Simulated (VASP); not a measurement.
# AcP3 (Pm-3m) in VASP: single point with PBEsol

Aim: the single point of AcP3 with PBEsol.

Everything below comes from runs of VASP 6.6.1. Logs are shortened: lines on timing, memory, paths and dates and some standing lists are left out, and cuts for length are marked.

## 1. The cell of the first run

Symmetry: Pm-3m, No. 221, cubic system. Conventional cell: a = 4.316 Å, b = 4.316 Å, c = 4.316 Å, α = 90.00°, β = 90.00°, γ = 90.00°. Within 4.0 Å of Ac (site symmetry m-3m) lie 12 P at 3.05 Å. Within 4.0 Å of P (site symmetry 4/mmm) lie 4 Ac at 3.05 Å and 8 P at 3.05 Å.

## 2. Single point, PBEsol

The input, POSCAR:

```
AcP3
1.0
    4.3161409200      0.0000000000      0.0000000000
    0.0000000000      4.3161409200      0.0000000000
    0.0000000000      0.0000000000      4.3161409200
Ac P
1 3
Direct
    0.0000000000      0.0000000000      0.0000000000
    0.0000000000      0.5000000000      0.5000000000
    0.5000000000      0.5000000000      0.0000000000
    0.5000000000      0.0000000000      0.5000000000
```

The input, INCAR.step1:

```
  PREC = Accurate
  ENCUT = 520
  EDIFF = 1E-7
  ISMEAR = 0
  SIGMA = 0.05
  LREAL = F
  LASPH = T
  NELM = 100
  ALGO = Normal
  ISIF = 2
  LWAVE = F
  LCHARG = T
  LMAXMIX = 6
  GGA = PS
  NBANDS = 21
```

The input, KPOINTS.step1:

```
Automatic mesh
0
Gamma
  8 8 8
```

The input, INCAR.step2:

```
  PREC = Accurate
  ENCUT = 520
  EDIFF = 1E-7
  ISMEAR = -5
  SIGMA = 0.05
  LREAL = F
  LASPH = T
  NELM = 100
  ALGO = Normal
  ISIF = 2
  LWAVE = F
  LCHARG = F
  LMAXMIX = 6
  GGA = PS
  LORBIT = 10
  NBANDS = 21
  NEDOS = 1001
  ICHARG = 11
```

The input, KPOINTS.step2:

```
Automatic mesh
0
Gamma
  12 12 12
```

Potentials or basis: VASP PAW PBE potentials, release 64 (Ac, P).

Started as:

```sh
cat potpaw_PBE.64/Ac/POTCAR potpaw_PBE.64/P/POTCAR > POTCAR
cp INCAR.step1 INCAR
cp KPOINTS.step1 KPOINTS
mpirun -np 1 vasp_std > vasp.out
cp INCAR.step2 INCAR
cp KPOINTS.step2 KPOINTS
mpirun -np 1 vasp_std > vasp.out
```

OUTCAR:

```text
PREC = Accurate
   ENCUT = 520
   EDIFF = 1E-7
   ISMEAR = -5
   LREAL = F
   LASPH = T
   NELM = 100
   ISIF = 2
   GGA = PS
   LORBIT = 10
   ICHARG = 11

 ion  position               nearest neighbor table
   1  0.000  0.000  0.000-   2 3.05   3 3.05   4 3.05   2 3.05   4 3.05   2 3.05   3 3.05   2 3.05
                             3 3.05   4 3.05   4 3.05   3 3.05
   2  0.000  0.500  0.500-   1 3.05   1 3.05   1 3.05   1 3.05
   3  0.500  0.500  0.000-   1 3.05   1 3.05   1 3.05   1 3.05
   4  0.500  0.000  0.500-   1 3.05   1 3.05   1 3.05   1 3.05

  LATTYP: Found a simple cubic cell.
 ALAT       =     4.3161409200

  Lattice vectors:

 A1 = (   4.3161409200,   0.0000000000,   0.0000000000)
 A2 = (   0.0000000000,   4.3161409200,   0.0000000000)
 A3 = (   0.0000000000,   0.0000000000,   4.3161409200)

Analysis of symmetry for initial positions (statically):
=====================================================================
 Subroutine PRICEL returns:
 Original cell was already a primitive cell.

 Routine SETGRP: Setting up the symmetry group for a
 simple cubic supercell.

 Subroutine GETGRP returns: Found 48 space group operations
 (whereof 48 operations were pure point group operations)
 out of a pool of 48 trial point group operations.

The static configuration has the point symmetry O_h .

Analysis of symmetry for dynamics (positions and initial velocities):
=====================================================================
 Subroutine PRICEL returns:
 Original cell was already a primitive cell.

 Routine SETGRP: Setting up the symmetry group for a
 simple cubic supercell.

 Subroutine GETGRP returns: Found 48 space group operations
 (whereof 48 operations were pure point group operations)
 out of a pool of 48 trial point group operations.

The dynamic configuration has the point symmetry O_h .

 Subroutine INISYM returns: Found 48 space group operations
 (whereof 48 operations are pure point group operations),
 and found     1 'primitive' translations

----------------------------------------------------------------------------------------

                                     Primitive cell

  volume of cell :      80.4057

  direct lattice vectors                    reciprocal lattice vectors
     4.316140920  0.000000000  0.000000000     0.231688450  0.000000000  0.000000000
     0.000000000  4.316140920  0.000000000     0.000000000  0.231688450  0.000000000
     0.000000000  0.000000000  4.316140920     0.000000000  0.000000000  0.231688450
[... 100 lines left out ...]
   PSTRESS=    0.0 pullay stress
   NELECT =      26.0000    total number of electrons
   NUPDOWN=      -1.0000    fix difference up-down
   EMIN   =  10.00;   EMAX   =-10.00  energy-range for DOS
   EFERMI =   0.00;   METHOD = LEGACY
   ISMEAR =    -5;   SIGMA  =   0.05  broadening in eV -4-tet -1-fermi 0-gaus
   EFERMI_NEDOS =   21; number of points for ismear=-14 and -15
   IALGO  =     38    algorithm
   IMIX   =      4    mixing-type and parameters
     AMIX     =   0.40;   BMIX     =  1.00
     AMIX_MAG =   1.60;   BMIX_MAG =  1.00
  volume/ion in A,a.u.               =      20.10       135.65
  Fermi-wavevector in a.u.,A,eV,Ry     =   1.123665  2.123420 17.179041  1.262624
  Thomas-Fermi vector in A             =   2.260333
   LORBIT       =     10    0 simple, 1 ext, 2 COOP (PROOUT), +10 PAW based schemes
   GGA     = PS    functional components
   LHFCALC =     F    Hartree Fock is set to
   AEXX    =    0.0000 exact exchange contribution
   IVDW    =     0    specifies the selected vdW correction
   LEPSILON=     F    determine dielectric tensor
   LRPA    =     F    only Hartree local field effects (RPA)
 non-spin polarized calculation
 Fermi weights with tetrahedron method with Bloechl corrections
  energy-cutoff  :      520.00
  volume of cell :       80.41
 maximum number of plane-waves:      2208

 number of electron      25.9999995 magnetization

 Free energy of the ion-electron system (eV)
  ---------------------------------------------------
  ext. energy  EPLUGINS =         0.00000000
  ---------------------------------------------------
  free energy    TOTEN  =       -23.35474732 eV

  energy without entropy =      -23.35474732  energy(sigma->0) =      -23.35474732

 E-fermi :   7.8464     XC(G=0): -11.0187

 val. band max:        7.8818542245   @ k =   0.5000   0.5000   0.1667
 cond. band min:       7.8668171395   @ k =   0.4167   0.2500   0.0000
 fundamental gap:     -0.0150370850
 Fermi energy:         7.8464126653

 k-point     1 :       0.0000    0.0000    0.0000
  band No.  band energies     occupation
      1     -25.9265      2.00000
      2      -6.0361      2.00000
      3      -6.0361      2.00000
      4      -6.0361      2.00000
      5      -4.7281      2.00000
      6      -0.4615      2.00000
[... 565 lines left out ...]
     20      13.7909      0.00000
     21      14.1944      0.00000

 [... further k-points ...]

------------------------ aborting loop because EDIFF is reached ----------------------------------------

  FORCE on cell =-STRESS in cart. coord.  units (eV):
  Direction    XX          YY          ZZ          XY          YZ          ZX
  --------------------------------------------------------------------------------------
  -------------------------------------------------------------------------------------
  Total       -0.0840946     -0.0840946     -0.0840946     -0.0000000     -0.0000000      0.0000000
  in kB       -1.6756829     -1.6756829     -1.6756829     -0.0000000     -0.0000000      0.0000000
  external PRESSURE =      -1.6756829 kB  Pullay stress =       0.0000000 kB

 VOLUME and BASIS-vectors are now :
 -----------------------------------------------------------------------------
  energy-cutoff  :      520.00
  volume of cell :       80.41
      direct lattice vectors                 reciprocal lattice vectors
     4.316140920  0.000000000  0.000000000     0.231688450  0.000000000  0.000000000
     0.000000000  4.316140920  0.000000000     0.000000000  0.231688450  0.000000000
     0.000000000  0.000000000  4.316140920     0.000000000  0.000000000  0.231688450

 POSITION                                       TOTAL-FORCE (eV/Angst)
 -----------------------------------------------------------------------------------
      0.00000      0.00000      0.00000         0.000000      0.000000      0.000000
      0.00000      2.15807      2.15807         0.000000      0.000000      0.000000
      2.15807      2.15807      0.00000         0.000000      0.000000      0.000000
      2.15807      0.00000      2.15807         0.000000      0.000000      0.000000
 -----------------------------------------------------------------------------------
    total drift:                                0.000000     -0.000000     -0.000000

  FREE ENERGIE OF THE ION-ELECTRON SYSTEM (eV)
  ---------------------------------------------------
  free  energy   TOTEN  =       -23.3547473223 eV

  energy  without entropy=      -23.3547473223  energy(sigma->0) =      -23.35474732

 total charge

# of ion       s       p       d       f       tot
--------------------------------------------------
    1        2.059   5.590   0.688   0.220   8.557
    2        1.116   1.267   0.000   0.000   2.383
    3        1.116   1.267   0.000   0.000   2.383
    4        1.116   1.267   0.000   0.000   2.383
--------------------------------------------------
tot          5.407   9.391   0.688   0.220  15.706
```

OUTCAR.step1:

```text
PREC = Accurate
   ENCUT = 520
   EDIFF = 1E-7
   ISMEAR = 0
   LREAL = F
[... 805 lines left out ...]
      0.00000      0.00000      0.00000         0.000000      0.000000      0.000000
      0.00000      2.15807      2.15807         0.000000      0.000000      0.000000
      2.15807      2.15807      0.00000         0.000000      0.000000      0.000000
      2.15807      0.00000      2.15807         0.000000      0.000000      0.000000
 -----------------------------------------------------------------------------------
    total drift:                                0.000000     -0.000000     -0.000000

  FREE ENERGIE OF THE ION-ELECTRON SYSTEM (eV)
  ---------------------------------------------------
  free  energy   TOTEN  =       -23.3559759272 eV

  energy  without entropy=      -23.3539085598  energy(sigma->0) =      -23.35494224
```

OSZICAR.step1:

```text
N       E                     dE             d eps       ncg     rms          rms(c)
DAV:   1     0.187136515384E+03    0.18714E+03   -0.10535E+04  1470   0.112E+03
DAV:   2    -0.702784082921E-01   -0.18721E+03   -0.18066E+03  1526   0.261E+02
DAV:   3    -0.223715024612E+02   -0.22301E+02   -0.21650E+02  2302   0.806E+01
DAV:   4    -0.236405928514E+02   -0.12691E+01   -0.12577E+01  2639   0.204E+01
DAV:   5    -0.236560412080E+02   -0.15448E-01   -0.15426E-01  2133   0.190E+00    0.226E+01
DAV:   6    -0.234039270092E+02    0.25211E+00   -0.39973E-01  2056   0.261E+00    0.129E+01
DAV:   7    -0.233615865136E+02    0.42340E-01   -0.31455E-01  1987   0.239E+00    0.754E-01
DAV:   8    -0.233556090291E+02    0.59775E-02   -0.52663E-02  1919   0.132E+00    0.208E-01
DAV:   9    -0.233559950473E+02   -0.38602E-03   -0.41362E-03  2058   0.361E-01    0.151E-01
DAV:  10    -0.233559776606E+02    0.17387E-04   -0.37190E-04  2464   0.114E-01    0.668E-02
DAV:  11    -0.233559788145E+02   -0.11539E-05   -0.83208E-05  1952   0.481E-02    0.877E-03
DAV:  12    -0.233559772344E+02    0.15801E-05   -0.38814E-06  2159   0.145E-02    0.134E-02
DAV:  13    -0.233559758985E+02    0.13358E-05   -0.49868E-06  2075   0.121E-02    0.105E-03
DAV:  14    -0.233559759272E+02   -0.28638E-07   -0.48859E-07  2064   0.399E-03
   1 F= -.23355976E+02 E0= -.23354942E+02  d E =-.206737E-02
```

It took 84 s on 1 thread of Intel Xeon Platinum 8259CL at 2.50GHz (Skylake/Cascade Lake), shared host; peak memory 0.28 GiB.

Results:

| Item | Value |
| --- | --- |
| Valence electrons inside the program's atomic spheres | Ac 8.56; P 2.38 |

Levels at points of the mesh, in eV from the Fermi level:
| k point | band 9 | band 10 | band 11 | band 12 | band 13 | band 14 | band 15 | band 16 | band 17 | band 18 |
| --- | --- | --- | --- | --- | --- | --- | --- | --- | --- | --- |
| (0.00, 0.00, 0.00) | -3.29 | -3.29 | -0.62 | -0.62 | -0.62 | 1.97 | 1.97 | 2.40 | 2.40 | 2.40 |
| (0.50, 0.00, 0.00) | -3.94 | -3.13 | -1.28 | -1.17 | -1.17 | -0.65 | 1.44 | 1.44 | 3.23 | 4.67 |
| (0.50, 0.50, 0.00) | -2.71 | -2.71 | -2.56 | -1.66 | -0.55 | -0.55 | 1.89 | 2.91 | 4.23 | 5.10 |
| (0.50, 0.50, 0.50) | -2.50 | -2.50 | -2.50 | 2.13 | 2.13 | 2.13 | 3.22 | 3.22 | 3.46 | 5.62 |

Caveat: the PAW data sets were made with another functional, which shifts forces and pressure a little; spin-orbit coupling is left out, which moves the levels of the heavy elements.
